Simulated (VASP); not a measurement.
# Bi2Se3 (C2/m) in VASP: further runs

Runs on Bi2Se3. Level: PBE. Tasks: single point.

Everything below comes from runs of VASP 6.6.1. Logs are shortened: lines on timing, memory, paths and dates and some standing lists are left out, and cuts for length are marked.

## Step 1: The cell of the first run

The structure is monoclinic, space group C2/m (No. 12). Conventional cell: a = 7.357 Å, b = 4.022 Å, c = 10.481 Å, α = 90.00°, β = 105.29°, γ = 90.00°. Bi (site symmetry m) has 6 Se at 2.86 to 3.09 Å within 3.8 Å. Se (site symmetry 2/m) has 6 Bi at 3.09 Å and 12 Se at 4.02 to 4.37 Å within 4.4 Å. Se (site symmetry m) has 3 Bi at 2.86 to 2.89 Å and 12 Se at 3.81 to 4.37 Å within 4.4 Å.

## Step 2: Single point, PBE

File INCAR:

```
ALGO = Normal
EDIFF = 1E-7
ENCUT = 520
GGA = PE
ISIF = 2
ISMEAR = 0
LASPH = True
LCHARG = False
LREAL = False
LWAVE = False
NBANDS = 32
NELM = 60
PREC = Accurate
SIGMA = 0.02
```

File KPOINTS:

```
k-points
0
Gamma
  6 6 6
```

File POSCAR:

```
Bi2Se3
1.0
    2.0107992367      1.0693526603     10.0945654659
   -2.0107992367      1.0693526603     10.0945654659
    0.0000000000     -2.6088456019     10.1507962130
Bi Se
2 3
Direct
    0.3980479346      0.3980479346      0.3978499423
    0.6019520654      0.6019520654      0.6021500577
    0.0000000000      0.0000000000      0.0000000000
    0.2143795059      0.2143795059      0.2200383961
    0.7856204941      0.7856204941      0.7799616039
```

Potentials or basis: VASP PAW PBE potentials, release 64 (Bi_d, Se).

Run with:

```console
$ cat potpaw_PBE.64/Bi_d/POTCAR potpaw_PBE.64/Se/POTCAR > POTCAR
$ mpirun -np 1 vasp_std > vasp.out
```

OUTCAR:

```text
EDIFF = 1E-7
   ENCUT = 520
   GGA = PE
   ISIF = 2
   ISMEAR = 0
   LASPH = True
   LREAL = False
   NELM = 60
   PREC = Accurate

 ion  position               nearest neighbor table
   1  0.398  0.398  0.398-   5 2.86   5 2.86   5 2.89   3 3.09   3 3.09   3 3.09
   2  0.602  0.602  0.602-   4 2.86   4 2.86   4 2.89   3 3.09   3 3.09   3 3.09
   3  0.000  0.000  0.000-   2 3.09   2 3.09   1 3.09   1 3.09   2 3.09   1 3.09
   4  0.214  0.214  0.220-   2 2.86   2 2.86   2 2.89
   5  0.786  0.786  0.780-   1 2.86   1 2.86   1 2.89

  LATTYP: Found a base centered monoclinic cell.
 ALAT       =     7.3572561062
 B/A-ratio  =     0.5466166211
 C/A-ratio  =     1.4245370754
 COS(beta)  =    -0.2636949786

  Lattice vectors:

 A1 = (   2.0107992367,   3.6781982622,  -0.0562307471)
 A2 = (  -2.0107992367,   3.6781982622,  -0.0562307471)
 A3 = (   0.0000000000,  -2.6088456019,  10.1507962130)

Analysis of symmetry for initial positions (statically):
=====================================================================
 Subroutine PRICEL returns:
 Original cell was already a primitive cell.

 Routine SETGRP: Setting up the symmetry group for a
 base centered monoclinic supercell.

 Subroutine GETGRP returns: Found  4 space group operations
 (whereof  4 operations were pure point group operations)
 out of a pool of  4 trial point group operations.

The static configuration has the point symmetry C_2h.

Analysis of symmetry for dynamics (positions and initial velocities):
=====================================================================
 Subroutine PRICEL returns:
 Original cell was already a primitive cell.

 Routine SETGRP: Setting up the symmetry group for a
 base centered monoclinic supercell.

 Subroutine GETGRP returns: Found  4 space group operations
 (whereof  4 operations were pure point group operations)
 out of a pool of  4 trial point group operations.

The dynamic configuration has the point symmetry C_2h.

 Subroutine INISYM returns: Found  4 space group operations
 (whereof  4 operations are pure point group operations),
 and found     1 'primitive' translations

----------------------------------------------------------------------------------------

                                     Primitive cell

  volume of cell :     149.5630

  direct lattice vectors                    reciprocal lattice vectors
     2.010799237  1.069352660 10.094565466     0.248657345  0.136472326  0.035074611
    -2.010799237  1.069352660 10.094565466    -0.248657345  0.136472326  0.035074611
     0.000000000 -2.608845602 10.150796213     0.000000000 -0.271432664  0.028753812

  length of vectors
    10.348288778 10.348288778 10.480684097     0.285806577  0.285806577  0.272951411

  position of ions in fractional coordinates (direct lattice)
     0.398047935  0.398047935  0.397849942
     0.601952065  0.601952065  0.602150058
     0.000000000  0.000000000  0.000000000
     0.214379506  0.214379506  0.220038396
     0.785620494  0.785620494  0.779961604

  ion indices of the primitive-cell ions
   primitive index   ion index
                 1           1
                 2           2
                 3           3
                 4           4
                 5           5

----------------------------------------------------------------------------------------

 KPOINTS: k-points

Automatic generation of k-mesh.
 Grid dimensions read from file:
 generate k-points for:    6    6    6

 Generating k-lattice:

  Cartesian coordinates                     Fractional coordinates (reciprocal lattice)
     0.041442891  0.022745388  0.005845768     0.166666667  0.000000000  0.000000000
    -0.041442891  0.022745388  0.005845768     0.000000000  0.166666667  0.000000000
     0.000000000 -0.045238777  0.004792302    -0.000000000 -0.000000000  0.166666667

  Length of vectors
     0.047634429  0.047634429  0.045491902

  Shift w.r.t. Gamma in fractional coordinates (k-lattice)
     0.000000000  0.000000000  0.000000000

 Subroutine IBZKPT returns following result:
 ===========================================

 Found     68 irreducible k-points:

 Following reciprocal coordinates:
            Coordinates               Weight
  0.000000  0.000000  0.000000      1.000000
  0.166667  0.000000  0.000000      4.000000
  0.333333 -0.000000  0.000000      4.000000
  0.500000 -0.000000  0.000000      2.000000
  0.166667  0.166667  0.000000      2.000000
  0.333333  0.166667  0.000000      4.000000
[... 16 lines left out ...]
 -0.333333  0.166667  0.166667      4.000000
 -0.166667  0.166667  0.166667      4.000000
 [... further k-points ...]
   k-points           NKPTS =     68   k-points in BZ     NKDIM =     68   number of bands    NBANDS=     32
   number of dos      NEDOS =    301   number of ions     NIONS =      5
   total plane-waves  NPLWV = 512000
   dimension x,y,z NGX =    80 NGY =   80 NGZ =   80
   dimension x,y,z NGXF=   160 NGYF=  160 NGZF=  160
   ions per type =               2   3
   NGX,Y,Z   is equivalent  to a cutoff of  12.85, 12.85, 12.69 a.u.
   NGXF,Y,Z  is equivalent  to a cutoff of  25.70, 25.70, 25.38 a.u.
 SYSTEM =  unknown system
   PREC   = accura    normal or accurate (medium, high low for compatibility)
   ISTART =      0    job   : 0-new  1-cont  2-samecut
   ICHARG =      2    charge: 1-file 2-atom 10-const
   ISPIN  =      1    spin polarized calculation?
   LNONCOLLINEAR =      F non collinear calculations
   LSORBIT =      F    spin-orbit coupling
   LASPH  =      T    aspherical Exc in radial PAW
   ENCUT  =  520.0 eV  38.22 Ry    6.18 a.u.  19.24 19.24 19.49*2*pi/ulx,y,z
   NELM   =     60;   NELMIN=  2; NELMDL= -5     # of ELM steps
   EDIFF  = 0.1E-06   stopping-criterion for ELM
   LREAL  =      F    real-space projection
   EDIFFG = 0.1E-05   stopping-criterion for IOM
   NSW    =      0    number of steps for IOM
   IBRION =     -1    ionic relax: 0-MD 1-quasi-New 2-CG
   NFREE  =      0    steps in history (QN), initial steepest desc. (CG)
   ISIF   =      2    stress and relaxation
   ISYM   =      2    0-nonsym 1-usesym 2-fastsym
   POTIM  = 0.5000    time-step for ionic-motion
   TEBEG  =    0.0;   TEEND  =   0.0 temperature during run
   PSTRESS=    0.0 pullay stress
   NELECT =      48.0000    total number of electrons
   NUPDOWN=      -1.0000    fix difference up-down
   EMIN   =  10.00;   EMAX   =-10.00  energy-range for DOS
   EFERMI =   0.00;   METHOD = LEGACY
   ISMEAR =     0;   SIGMA  =   0.02  broadening in eV -4-tet -1-fermi 0-gaus
   EFERMI_NEDOS =   21; number of points for ismear=-14 and -15
   IALGO  =     38    algorithm
   IMIX   =      4    mixing-type and parameters
     AMIX     =   0.40;   BMIX     =  1.00
     AMIX_MAG =   1.60;   BMIX_MAG =  1.00
  volume/ion in A,a.u.               =      29.91       201.86
  Fermi-wavevector in a.u.,A,eV,Ry     =   1.120849  2.118098 17.093038  1.256303
  Thomas-Fermi vector in A             =   2.257499
   LORBIT       =      0    0 simple, 1 ext, 2 COOP (PROOUT), +10 PAW based schemes
   GGA     = PE    functional components
   LHFCALC =     F    Hartree Fock is set to
   AEXX    =    0.0000 exact exchange contribution
   IVDW    =     0    specifies the selected vdW correction
   LEPSILON=     F    determine dielectric tensor
   LRPA    =     F    only Hartree local field effects (RPA)
 non-spin polarized calculation
 Gauss-broadening in eV      SIGMA  =   0.02
  energy-cutoff  :      520.00
  volume of cell :      149.56
 maximum number of plane-waves:      4064
 NGX is ok and might be reduce to    80

 number of electron      48.0000005 magnetization

 Free energy of the ion-electron system (eV)
  ---------------------------------------------------
  ext. energy  EPLUGINS =         0.00000000
  ---------------------------------------------------
  free energy    TOTEN  =       -20.17874137 eV

  energy without entropy =      -20.17874137  energy(sigma->0) =      -20.17874137

 E-fermi :   4.2982     XC(G=0):  -9.2076

 val. band max:        4.2009167898   @ k =   0.0000   0.0000   0.0000
 cond. band min:       4.6811303943   @ k =   0.0000   0.0000   0.0000
 fundamental gap:      0.4802136045
 Fermi energy:         4.2981953150

 k-point     1 :       0.0000    0.0000    0.0000
  band No.  band energies     occupation
      1     -18.7366      2.00000
      2     -18.7353      2.00000
      3     -18.7227      2.00000
      4     -18.7223      2.00000
      5     -18.7157      2.00000
      6     -18.7133      2.00000
[... 24 lines left out ...]
     31      10.2199      0.00000
     32      11.1000      0.00000

 k-point     2 :       0.1667    0.0000    0.0000
  band No.  band energies     occupation
      1     -18.7311      2.00000
      2     -18.7296      2.00000
      3     -18.7230      2.00000
      4     -18.7227      2.00000
      5     -18.7132      2.00000
      6     -18.7124      2.00000
[... 24 lines left out ...]
     31       9.7255      0.00000
     32      10.5950      0.00000

 k-point     3 :       0.3333   -0.0000    0.0000
  band No.  band energies     occupation
      1     -18.7364      2.00000
      2     -18.7330      2.00000
      3     -18.7225      2.00000
      4     -18.7193      2.00000
      5     -18.7147      2.00000
      6     -18.7121      2.00000
[... 24 lines left out ...]
     31       8.7688      0.00000
     32      10.9899      0.00000

 k-point     4 :       0.5000   -0.0000    0.0000
  band No.  band energies     occupation
      1     -18.7417      2.00000
      2     -18.7373      2.00000
      3     -18.7256      2.00000
      4     -18.7224      2.00000
      5     -18.7127      2.00000
      6     -18.7095      2.00000
[... 654 lines left out ...]
     31       8.9112      0.00000
     32      10.7802      0.00000

 k-point    23 :      -0.3333    0.1667    0.1667
  band No.  band energies     occupation
      1     -18.7417      2.00000
      2     -18.7373      2.00000
      3     -18.7256      2.00000
      4     -18.7224      2.00000
      5     -18.7127      2.00000
      6     -18.7095      2.00000
[... 24 lines left out ...]
     31       8.7531      0.00000
     32      10.6075      0.00000

 k-point    24 :      -0.1667    0.1667    0.1667
  band No.  band energies     occupation
      1     -18.7364      2.00000
      2     -18.7330      2.00000
      3     -18.7225      2.00000
      4     -18.7193      2.00000
      5     -18.7147      2.00000
      6     -18.7121      2.00000
[... 24 lines left out ...]
     31       8.7073      0.00000
     32      11.0919      0.00000

 [... further k-points ...]

------------------------ aborting loop because EDIFF is reached ----------------------------------------

  FORCE on cell =-STRESS in cart. coord.  units (eV):
  Direction    XX          YY          ZZ          XY          YZ          ZX
  --------------------------------------------------------------------------------------
  -------------------------------------------------------------------------------------
  Total        2.5560368      0.0210494      0.4340730      0.0000000      0.0385167      0.0000000
  in kB       27.3812620      0.2254894      4.6499593      0.0000000      0.4126062      0.0000000
  external PRESSURE =      10.7522369 kB  Pullay stress =       0.0000000 kB

 VOLUME and BASIS-vectors are now :
 -----------------------------------------------------------------------------
  energy-cutoff  :      520.00
  volume of cell :      149.56
      direct lattice vectors                 reciprocal lattice vectors
     2.010799237  1.069352660 10.094565466     0.248657345  0.136472326  0.035074611
    -2.010799237  1.069352660 10.094565466    -0.248657345  0.136472326  0.035074611
     0.000000000 -2.608845602 10.150796213     0.000000000 -0.271432664  0.028753812

 POSITION                                       TOTAL-FORCE (eV/Angst)
 -----------------------------------------------------------------------------------
      0.00000     -0.18662     12.07474         0.000000      0.001390     -0.011824
      0.00000     -0.28352     18.26519         0.000000     -0.001390      0.011824
      0.00000      0.00000      0.00000         0.000000     -0.000000     -0.000000
      0.00000     -0.11555      6.56170         0.000000      0.000581     -0.012990
      0.00000     -0.35459     23.77823         0.000000     -0.000581      0.012990
 -----------------------------------------------------------------------------------
    total drift:                               -0.000000      0.000000     -0.000000

  FREE ENERGIE OF THE ION-ELECTRON SYSTEM (eV)
  ---------------------------------------------------
  free  energy   TOTEN  =       -20.1787413688 eV

  energy  without entropy=      -20.1787413688  energy(sigma->0) =      -20.17874137
```

Run time: 48 min. Hardware: 1 thread of Oxide Virtual Turin-like, shared host; peak memory 1 GiB.

What came out:

| Quantity | Value |
| --- | --- |
| Free energy | -20.1787 eV |
| Pressure | 1.1 GPa |
| Largest force | 0.013 eV/Å |
| Band gap on the k mesh | 0.48 eV |

Forces in eV/Å, atoms in the order of the input:
```
Bi   0.000  0.001 -0.012
Bi   0.000 -0.001  0.012
Se   0.000  0.000  0.000
Se   0.000  0.001 -0.013
Se   0.000 -0.001  0.013
```

Stress tensor (GPa, compression positive):
```
2.74 0.00 0.00
0.00 0.02 0.04
0.00 0.04 0.46
```

Caveat: spin-orbit coupling is left out, which moves the levels of the heavy elements.

## Step 3: Single point, PBE (biaxial strain in the a-b plane: -4.0 %)

File INCAR:

```
SYSTEM = Bi2Se3
  PREC = Accurate
  ENCUT = 520
  EDIFF = 1E-7
  ISMEAR = 0
  SIGMA = 0.02
  LREAL = .FALSE.
  LASPH = .TRUE.
  NELM = 80
  ALGO = Normal
  ISIF = 2
  LWAVE = .FALSE.
  LCHARG = .FALSE.
  GGA = PE
  NBANDS = 32
```

File KPOINTS:

```
Automatic mesh
0
G
  6 6 6
  0 0 0
```

File POSCAR:

```
Bi2Se3
1.0
    2.0107992367      1.1609354806     10.0844432602
   -2.0107992367      1.1609354806     10.0844432602
    0.0000000000     -2.5510211431     10.1108233557
Bi Se
2 3
Direct
    0.3971586983      0.3971586983      0.3954873408
    0.6028413017      0.6028413017      0.6045126592
    0.0000000000      0.0000000000      0.0000000000
    0.2172131716      0.2172131716      0.2225680567
    0.7827868284      0.7827868284      0.7774319433
```

Potentials or basis: VASP PAW PBE potentials, release 64 (Bi_d, Se).

Run with:

```console
$ cat potpaw_PBE.64/Bi_d/POTCAR potpaw_PBE.64/Se/POTCAR > POTCAR
$ mpirun -np 1 vasp_std > vasp.out
```

OUTCAR:

```text
SYSTEM = Bi2Se3
   PREC = Accurate
   ENCUT = 520
   EDIFF = 1E-7
   ISMEAR = 0
   LREAL = .FALSE.
   LASPH = .TRUE.
   NELM = 80
   ISIF = 2
   GGA = PE

 ion  position               nearest neighbor table
   1  0.397  0.397  0.395-   5 2.83   5 2.83   5 2.91   3 3.05   3 3.05   3 3.11
   2  0.603  0.603  0.605-   4 2.83   4 2.83   4 2.91   3 3.05   3 3.05   3 3.11
   3  0.000  0.000  0.000-   2 3.05   2 3.05   1 3.05   1 3.05   2 3.11   1 3.11
   4  0.217  0.217  0.223-   2 2.83   2 2.83   2 2.91
   5  0.783  0.783  0.777-   1 2.83   1 2.83   1 2.91

  LATTYP: Found a base centered monoclinic cell.
 ALAT       =     7.4241007228
 B/A-ratio  =     0.5416950313
 C/A-ratio  =     1.4045711229
 COS(beta)  =    -0.2515239284

  Lattice vectors:

 A1 = (   2.0107992367,   3.7119566237,  -0.0263800955)
 A2 = (  -2.0107992367,   3.7119566237,  -0.0263800955)
 A3 = (   0.0000000000,  -2.5510211431,  10.1108233557)

Analysis of symmetry for initial positions (statically):
=====================================================================
[... 179 lines left out ...]
 E-fermi :   4.1569     XC(G=0):  -9.1377

 val. band max:        4.0203261423   @ k =   0.5000   0.5000   0.3333
 cond. band min:       4.4611492061   @ k =   0.0000   0.0000   0.0000
 fundamental gap:      0.4408230638
 Fermi energy:         4.1569430708

 k-point     1 :       0.0000    0.0000    0.0000
  band No.  band energies     occupation
      1     -18.8048      2.00000
      2     -18.8031      2.00000
      3     -18.7881      2.00000
      4     -18.7876      2.00000
      5     -18.7869      2.00000
      6     -18.7846      2.00000
[... 829 lines left out ...]
     31       8.6894      0.00000
     32      11.0027      0.00000

 [... further k-points ...]

------------------------ aborting loop because EDIFF is reached ----------------------------------------

  FORCE on cell =-STRESS in cart. coord.  units (eV):
  Direction    XX          YY          ZZ          XY          YZ          ZX
  --------------------------------------------------------------------------------------
  -------------------------------------------------------------------------------------
  Total        3.7246963     -0.1776004      1.9283161      0.0000000     -0.9811411      0.0000000
  in kB       39.6088977     -1.8886255     20.5059603      0.0000000    -10.4335803      0.0000000
  external PRESSURE =      19.4087442 kB  Pullay stress =       0.0000000 kB

 VOLUME and BASIS-vectors are now :
 -----------------------------------------------------------------------------
  energy-cutoff  :      520.00
  volume of cell :      150.66
      direct lattice vectors                 reciprocal lattice vectors
     2.010799237  1.160935481 10.084443260     0.248657345  0.134941812  0.034046625
    -2.010799237  1.160935481 10.084443260    -0.248657345  0.134941812  0.034046625
     0.000000000 -2.551021143 10.110823356     0.000000000 -0.269179472  0.030988324

 POSITION                                       TOTAL-FORCE (eV/Angst)
 -----------------------------------------------------------------------------------
      0.00000     -0.08675     12.00895         0.000000      0.059205     -0.051705
      0.00000     -0.14240     18.27076         0.000000     -0.059205      0.051705
      0.00000      0.00000      0.00000         0.000000      0.000000     -0.000000
      0.00000     -0.06343      6.63129         0.000000      0.169987     -0.276380
      0.00000     -0.16572     23.64842         0.000000     -0.169987      0.276380
 -----------------------------------------------------------------------------------
    total drift:                                0.000000     -0.000000      0.000000

  FREE ENERGIE OF THE ION-ELECTRON SYSTEM (eV)
  ---------------------------------------------------
  free  energy   TOTEN  =       -20.1474299861 eV

  energy  without entropy=      -20.1474299861  energy(sigma->0) =      -20.14742999
```

It took 48 min on 1 thread of Oxide Virtual Turin-like, shared host; peak memory 1 GiB.

Results:

```
Free energy            : -20.1474 eV
Pressure               : 1.9 GPa
Largest force          : 0.324 eV/Å
Band gap on the k mesh : 0.44 eV (least direct gap 0.46 eV)
```

Forces on the atoms (eV/Å):
```
Bi   0.000  0.059 -0.052
Bi   0.000 -0.059  0.052
Se   0.000  0.000  0.000
Se   0.000  0.170 -0.276
Se   0.000 -0.170  0.276
```

Levels at points of the mesh, in eV from the valence-band top:
```
           k point  band 21  band 22  band 23  band 24  band 25  band 26  band 27  band 28
(0.00, 0.00, 0.00)    -1.25    -1.05    -0.79    -0.02     0.44     1.74     2.02     2.20
(0.50, 0.00, 0.00)    -2.30    -1.48    -1.11    -0.62     1.10     2.33     3.19     3.20
(0.50, 0.50, 0.00)    -1.65    -1.18    -0.93    -0.78     1.84     2.44     3.01     3.63
(0.00, 0.00, 0.50)    -2.19    -1.51    -0.78    -0.27     1.61     2.74     3.16     3.56
(0.50, 0.00, 0.50)    -1.75    -1.40    -1.25    -0.90     1.49     2.35     2.66     3.15
(0.50, 0.50, 0.50)    -1.18    -0.96    -0.85    -0.32     0.59     1.89     2.13     2.16
```

Caveat: the cell differs from its parent crystal (biaxial strain in the a-b plane: -4.0 %); spin-orbit coupling is left out, which moves the levels of the heavy elements. A k mesh can miss the band edges.
